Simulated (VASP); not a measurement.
# GaN (F-43m) in VASP: single point with r2SCAN+rVV10

Aim: the single point of GaN with r2SCAN+rVV10.

All numbers are computed with VASP 6.6.1; they aren't measurements. Logs are shortened: lines on timing, memory, paths and dates and some standing lists are left out, and cuts for length are marked.

### 1 The cell of the first run

Symmetry: F-43m, No. 216, cubic system. The conventional cell has a = 4.488 Å, b = 4.488 Å, c = 4.488 Å, α = 90.00°, β = 90.00°, γ = 90.00°. Ga (site symmetry -43m) has 4 N at 1.94 Å within 2.6 Å. N (site symmetry -43m) has 4 Ga at 1.94 Å within 2.6 Å.

### 2 Single point, r2SCAN+rVV10

Input file POSCAR:

```
GaN
1.0
    0.0000000000      2.2441939139      2.2441939139
    2.2441939139      0.0000000000      2.2441939139
    2.2441939139      2.2441939139      0.0000000000
Ga N
1 1
Direct
    0.0000000000      0.0000000000      0.0000000000
    0.7500000000      0.7500000000      0.7500000000
```

Input file INCAR.step1:

```
SYSTEM = GaN
  PREC = Accurate
  ENCUT = 660
  ISMEAR = 0
  SIGMA = 0.02
  LREAL = .False.
  LASPH = .True.
  NELM = 120
  NBANDS = 16
  GGA = PE
  ALGO = Normal
  EDIFF = 1E-5
  LWAVE = .True.
  LCHARG = .False.
  GGA_COMPAT = .False.
```

Input file INCAR.step2:

```
SYSTEM = GaN
  PREC = Accurate
  ENCUT = 660
  EDIFF = 1E-6
  ISMEAR = 0
  SIGMA = 0.02
  LREAL = .False.
  LASPH = .True.
  NELM = 120
  ALGO = Normal
  ISIF = 2
  LWAVE = .False.
  LCHARG = .False.
  METAGGA = R2SCAN
  LMIXTAU = .True.
  LUSE_VDW = .True.
  IVDW_NL = 2
  BPARAM = 11.95
  CPARAM = 0.0093
  NBANDS = 16
  ISTART = 1
  GGA_COMPAT = .False.
```

Input file KPOINTS:

```
regular mesh
0
Gamma
  10 10 10
  0 0 0
```

Potentials or basis: VASP PAW PBE potentials, release 64 (Ga_d, N).

On the command line:

```
> cat potpaw_PBE.64/Ga_d/POTCAR potpaw_PBE.64/N/POTCAR > POTCAR
> cp INCAR.step1 INCAR
> mpirun -np 1 vasp_std > vasp.out
> cp INCAR.step2 INCAR
> mpirun -np 1 vasp_std > vasp.out
```

OUTCAR:

```text
SYSTEM = GaN
   PREC = Accurate
   ENCUT = 660
   EDIFF = 1E-6
   ISMEAR = 0
   LREAL = .False.
   LASPH = .True.
   NELM = 120
   ISIF = 2
   METAGGA = R2SCAN
   IVDW_NL = 2
   BPARAM = 11.95
   ISTART = 1

 ion  position               nearest neighbor table
   1  0.000  0.000  0.000-   2 1.94   2 1.94   2 1.94   2 1.94
   2  0.750  0.750  0.750-   1 1.94   1 1.94   1 1.94   1 1.94

  LATTYP: Found a face centered cubic cell.
 ALAT       =     4.4883878278

  Lattice vectors:

 A1 = (   0.0000000000,   2.2441939139,   2.2441939139)
 A2 = (   2.2441939139,   0.0000000000,   2.2441939139)
 A3 = (   2.2441939139,   2.2441939139,   0.0000000000)

Analysis of symmetry for initial positions (statically):
=====================================================================
 Subroutine PRICEL returns:
 Original cell was already a primitive cell.

 Routine SETGRP: Setting up the symmetry group for a
 face centered cubic supercell.

 Subroutine GETGRP returns: Found 24 space group operations
 (whereof 24 operations were pure point group operations)
 out of a pool of 48 trial point group operations.

The static configuration has the point symmetry T_d .

Analysis of symmetry for dynamics (positions and initial velocities):
=====================================================================
 Subroutine PRICEL returns:
 Original cell was already a primitive cell.

 Routine SETGRP: Setting up the symmetry group for a
 face centered cubic supercell.

 Subroutine GETGRP returns: Found 24 space group operations
 (whereof 24 operations were pure point group operations)
 out of a pool of 48 trial point group operations.

The dynamic configuration has the point symmetry T_d .

 Subroutine INISYM returns: Found 24 space group operations
 (whereof 24 operations are pure point group operations),
 and found     1 'primitive' translations

----------------------------------------------------------------------------------------

                                     Primitive cell

  volume of cell :      22.6053

  direct lattice vectors                    reciprocal lattice vectors
     0.000000000  2.244193914  2.244193914    -0.222797146  0.222797146  0.222797146
     2.244193914  0.000000000  2.244193914     0.222797146 -0.222797146  0.222797146
     2.244193914  2.244193914  0.000000000     0.222797146  0.222797146 -0.222797146

  length of vectors
     3.173769470  3.173769470  3.173769470     0.385895977  0.385895977  0.385895977

  position of ions in fractional coordinates (direct lattice)
     0.000000000  0.000000000  0.000000000
     0.750000000  0.750000000  0.750000000

  ion indices of the primitive-cell ions
   primitive index   ion index
                 1           1
                 2           2

----------------------------------------------------------------------------------------

 KPOINTS: regular mesh

Automatic generation of k-mesh.
 Grid dimensions read from file:
 generate k-points for:   10   10   10

 Generating k-lattice:

  Cartesian coordinates                     Fractional coordinates (reciprocal lattice)
    -0.022279715  0.022279715  0.022279715     0.100000000  0.000000000  0.000000000
     0.022279715 -0.022279715  0.022279715     0.000000000  0.100000000  0.000000000
     0.022279715  0.022279715 -0.022279715     0.000000000  0.000000000  0.100000000

  Length of vectors
     0.038589598  0.038589598  0.038589598

  Shift w.r.t. Gamma in fractional coordinates (k-lattice)
     0.000000000  0.000000000  0.000000000

 Subroutine IBZKPT returns following result:
 ===========================================

 Found     47 irreducible k-points:

 Following reciprocal coordinates:
            Coordinates               Weight
  0.000000  0.000000  0.000000      1.000000
  0.100000  0.000000  0.000000      8.000000
  0.200000  0.000000  0.000000      8.000000
  0.300000  0.000000  0.000000      8.000000
  0.400000  0.000000  0.000000      8.000000
  0.500000  0.000000  0.000000      4.000000
[... 16 lines left out ...]
  0.300000  0.300000  0.000000      6.000000
  0.400000  0.300000  0.000000     24.000000
 [... further k-points ...]
   k-points           NKPTS =     47   k-points in BZ     NKDIM =     47   number of bands    NBANDS=     16
   number of dos      NEDOS =    301   number of ions     NIONS =      2
   total plane-waves  NPLWV =  21952
   dimension x,y,z NGX =    28 NGY =   28 NGZ =   28
   dimension x,y,z NGXF=    56 NGYF=   56 NGZF=   56
   ions per type =               1   1
   NGX,Y,Z   is equivalent  to a cutoff of  14.67, 14.67, 14.67 a.u.
   NGXF,Y,Z  is equivalent  to a cutoff of  29.33, 29.33, 29.33 a.u.
 SYSTEM =  GaN
   PREC   = accura    normal or accurate (medium, high low for compatibility)
   ISTART =      1    job   : 0-new  1-cont  2-samecut
   ICHARG =      0    charge: 1-file 2-atom 10-const
   ISPIN  =      1    spin polarized calculation?
   LNONCOLLINEAR =      F non collinear calculations
   LSORBIT =      F    spin-orbit coupling
   LASPH  =      T    aspherical Exc in radial PAW
   ENCUT  =  660.0 eV  48.51 Ry    6.96 a.u.   6.65  6.65  6.65*2*pi/ulx,y,z
   NELM   =    120;   NELMIN=  2; NELMDL=  0     # of ELM steps
   EDIFF  = 0.1E-05   stopping-criterion for ELM
   LREAL  =      F    real-space projection
   EDIFFG = 0.1E-04   stopping-criterion for IOM
   NSW    =      0    number of steps for IOM
   IBRION =     -1    ionic relax: 0-MD 1-quasi-New 2-CG
   NFREE  =      0    steps in history (QN), initial steepest desc. (CG)
   ISIF   =      2    stress and relaxation
   ISYM   =      2    0-nonsym 1-usesym 2-fastsym
   POTIM  = 0.5000    time-step for ionic-motion
   TEBEG  =    0.0;   TEEND  =   0.0 temperature during run
   PSTRESS=    0.0 pullay stress
   NELECT =      18.0000    total number of electrons
   NUPDOWN=      -1.0000    fix difference up-down
   EMIN   =  10.00;   EMAX   =-10.00  energy-range for DOS
   EFERMI =   0.00;   METHOD = LEGACY
   ISMEAR =     0;   SIGMA  =   0.02  broadening in eV -4-tet -1-fermi 0-gaus
   EFERMI_NEDOS =   21; number of points for ismear=-14 and -15
   IALGO  =     38    algorithm
   IMIX   =      4    mixing-type and parameters
     AMIX     =   0.40;   BMIX     =  1.00
     AMIX_MAG =   1.60;   BMIX_MAG =  1.00
  volume/ion in A,a.u.               =      11.30        76.27
  Fermi-wavevector in a.u.,A,eV,Ry     =   1.517383  2.867439 31.326761  2.302452
  Thomas-Fermi vector in A             =   2.626646
   LORBIT       =      0    0 simple, 1 ext, 2 COOP (PROOUT), +10 PAW based schemes
   METAGGA = R2SCAN    functional components
   LHFCALC =     F    Hartree Fock is set to
   AEXX    =    0.0000 exact exchange contribution
   IVDW_NL    =     2    kernel type
   BPARAM     =11.9500
   IVDW    =     0    specifies the selected vdW correction
   LEPSILON=     F    determine dielectric tensor
   LRPA    =     F    only Hartree local field effects (RPA)
 non-spin polarized calculation
 Gauss-broadening in eV      SIGMA  =   0.02
  energy-cutoff  :      660.00
  volume of cell :       22.61
 maximum number of plane-waves:       893
   NGX = 13   NGY = 13   NGZ = 13

 number of electron      18.0000004 magnetization

 Free energy of the ion-electron system (eV)
  ---------------------------------------------------
  ext. energy  EPLUGINS =         0.00000000
  ---------------------------------------------------
  free energy    TOTEN  =       -21.40210545 eV

  energy without entropy =      -21.40210545  energy(sigma->0) =      -21.40210545

 E-fermi :   5.2842     XC(G=0): -12.7592

 val. band max:        5.1367280520   @ k =   0.0000   0.0000   0.0000
 cond. band min:       7.3049804346   @ k =   0.0000   0.0000   0.0000
 fundamental gap:      2.1682523825
 Fermi energy:         5.2841812824

 k-point     1 :       0.0000    0.0000    0.0000
  band No.  band energies     occupation
      1     -11.7102      2.00000
      2      -8.6829      2.00000
      3      -8.6829      2.00000
      4      -8.6829      2.00000
      5      -8.3173      2.00000
      6      -8.3173      2.00000
[... 8 lines left out ...]
     15      24.9044      0.00000
     16      24.9044      0.00000

 k-point     2 :       0.1000    0.0000    0.0000
  band No.  band energies     occupation
      1     -11.5962      2.00000
      2      -8.6681      2.00000
      3      -8.6681      2.00000
      4      -8.6437      2.00000
      5      -8.3186      2.00000
      6      -8.3186      2.00000
[... 8 lines left out ...]
     15      23.4905      0.00000
     16      23.5829      0.00000

 k-point     3 :       0.2000    0.0000    0.0000
  band No.  band energies     occupation
      1     -11.3026      2.00000
      2      -8.6334      2.00000
      3      -8.6334      2.00000
      4      -8.4855      2.00000
      5      -8.3175      2.00000
      6      -8.3175      2.00000
[... 8 lines left out ...]
     15      22.7004      0.00000
     16      22.7004      0.00000

 k-point     4 :       0.3000    0.0000    0.0000
  band No.  band energies     occupation
      1     -10.9698      2.00000
      2      -8.6012      2.00000
      3      -8.6012      2.00000
      4      -8.3041      2.00000
      5      -8.3041      2.00000
      6      -8.1118      2.00000
[... 8 lines left out ...]
     15      23.2717      0.00000
     16      23.2717      0.00000

 k-point     5 :       0.4000    0.0000    0.0000
  band No.  band energies     occupation
      1     -10.7477      2.00000
      2      -8.5856      2.00000
      3      -8.5856      2.00000
      4      -8.2817      2.00000
      5      -8.2817      2.00000
      6      -7.5383      2.00000
[... 8 lines left out ...]
     15      24.8361      0.00000
     16      24.8362      0.00000

 k-point     6 :       0.5000    0.0000    0.0000
  band No.  band energies     occupation
      1     -10.6773      2.00000
      2      -8.5822      2.00000
      3      -8.5822      2.00000
      4      -8.2704      2.00000
      5      -8.2704      2.00000
      6      -7.1967      2.00000
[... 8 lines left out ...]
     15      25.9881      0.00000
     16      25.9881      0.00000
[... 267 lines left out ...]
 k-point    21 :      -0.3000    0.2000    0.0000
  band No.  band energies     occupation
      1     -10.6701      2.00000
      2      -8.5697      2.00000
      3      -8.5283      2.00000
      4      -8.3248      2.00000
      5      -8.3235      2.00000
      6      -7.4140      2.00000
[... 8 lines left out ...]
     15      23.5214      0.00000
     16      26.8230      0.00000

 k-point    22 :      -0.2000    0.2000    0.0000
  band No.  band energies     occupation
      1     -10.8666      2.00000
      2      -8.5803      2.00000
      3      -8.5696      2.00000
      4      -8.3404      2.00000
      5      -8.3368      2.00000
      6      -7.9389      2.00000
[... 8 lines left out ...]
     15      23.5525      0.00000
     16      26.8041      0.00000

 k-point    23 :       0.3000    0.3000    0.0000
  band No.  band energies     occupation
      1     -10.7655      2.00000
      2      -8.5082      2.00000
      3      -8.4767      2.00000
      4      -8.4767      2.00000
      5      -8.2635      2.00000
      6      -7.9356      2.00000
[... 8 lines left out ...]
     15      28.0604      0.00000
     16      28.8244      0.00000

 k-point    24 :       0.4000    0.3000    0.0000
  band No.  band energies     occupation
      1     -10.6123      2.00000
      2      -8.5269      2.00000
      3      -8.4380      2.00000
      4      -8.4351      2.00000
      5      -8.2532      2.00000
      6      -7.5152      2.00000
[... 8 lines left out ...]
     15      28.5599      0.00000
     16      28.6676      0.00000

 [... further k-points ...]

------------------------ aborting loop because EDIFF is reached ----------------------------------------

  FORCE on cell =-STRESS in cart. coord.  units (eV):
  Direction    XX          YY          ZZ          XY          YZ          ZX
  --------------------------------------------------------------------------------------
  -------------------------------------------------------------------------------------
  Total        0.1726734      0.1726734      0.1726734      0.0000000      0.0000000      0.0000000
  in kB       12.2384072     12.2384072     12.2384072      0.0000000      0.0000000      0.0000000
  external PRESSURE =      12.2384072 kB  Pullay stress =       0.0000000 kB

 VOLUME and BASIS-vectors are now :
 -----------------------------------------------------------------------------
  energy-cutoff  :      660.00
  volume of cell :       22.61
      direct lattice vectors                 reciprocal lattice vectors
     0.000000000  2.244193914  2.244193914    -0.222797146  0.222797146  0.222797146
     2.244193914  0.000000000  2.244193914     0.222797146 -0.222797146  0.222797146
     2.244193914  2.244193914  0.000000000     0.222797146  0.222797146 -0.222797146

 POSITION                                       TOTAL-FORCE (eV/Angst)
 -----------------------------------------------------------------------------------
      0.00000      0.00000      0.00000        -0.000000      0.000000      0.000000
      3.36629      3.36629      3.36629         0.000000     -0.000000     -0.000000
 -----------------------------------------------------------------------------------
    total drift:                                0.000002      0.000002      0.000001

  FREE ENERGIE OF THE ION-ELECTRON SYSTEM (eV)
  ---------------------------------------------------
  free  energy   TOTEN  =       -21.4021054465 eV

  energy  without entropy=      -21.4021054465  energy(sigma->0) =      -21.40210545
```

It took 3.1 min on 1 thread of Intel Xeon 8481C, shared host; peak memory 0.27 GiB.

Results:

```yaml
Free_energy: -21.4021 eV
Pressure: 1.2 GPa
Band_gap_on_the_k_mesh: 2.17 eV
```

Levels at points of the mesh, in eV from the valence-band top:
```
           k point  band 7  band 8  band 9  band 10  band 11  band 12
(0.00, 0.00, 0.00)    0.00    0.00    0.00     2.17    11.07    11.07
(0.50, 0.00, 0.00)   -7.26   -1.01   -1.01     5.22     9.47    11.04
(0.50, 0.50, 0.00)   -6.28   -2.83   -2.83     3.72     7.29    12.63
```

Caveat: the PAW data sets were made with another functional, which shifts forces and pressure a little.
